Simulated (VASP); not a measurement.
Here is a VASP 6.6.1 calculation.

Contents of INCAR:

```
ALGO = Normal
EDIFF = 1E-7
ENCUT = 520
ISIF = 2
ISMEAR = -1
LASPH = T
LCHARG = F
LREAL = F
LWAVE = F
NBANDS = 44
NELM = 80
PREC = Accurate
SIGMA = 0.02
```

Contents of KPOINTS:

```
k-points
0
Gamma
  6 6 4
```

POSCAR

```
SiO2
1.0
    5.0162078478      0.0000000000      0.0000000000
   -2.5081039239      4.3441634268      0.0000000000
    0.0000000000      0.0000000000      8.5389508951
Si O
4 8
Direct
    0.6666666667      0.3333333333      0.9370550348
    0.6666666667      0.3333333333      0.5629449652
    0.3333333333      0.6666666667      0.0629449652
    0.3333333333      0.6666666667      0.4370550348
    0.0000000000      0.4123193374      0.0000000000
    0.4123193374      0.4123193374      0.5000000000
    0.5876806626      0.0000000000      0.5000000000
    0.5876806626      0.5876806626      0.0000000000
    0.0000000000      0.5876806626      0.5000000000
    0.6666666667      0.3333333333      0.7500000000
    0.3333333333      0.6666666667      0.2500000000
    0.4123193374      0.0000000000      0.0000000000
```

Potentials or basis: VASP PAW LDA potentials, release 64 (Si, O).

Command:

```bash
$ cat potpaw_LDA.64/Si/POTCAR potpaw_LDA.64/O/POTCAR > POTCAR
$ mpirun -np 1 vasp_std > vasp.out
```

(1) Estimate the pressure.

(2) Estimate the largest force.

Results:

(1) 0.5 GPa.

(2) 0.024 eV/Å.

Timing: the LDA single point behind this (12 atoms in its input) needed 99 s of wall time on one MPI rank of Intel Xeon 6975P-C (Granite Rapids). The host was shared with other jobs, which can slow a run.
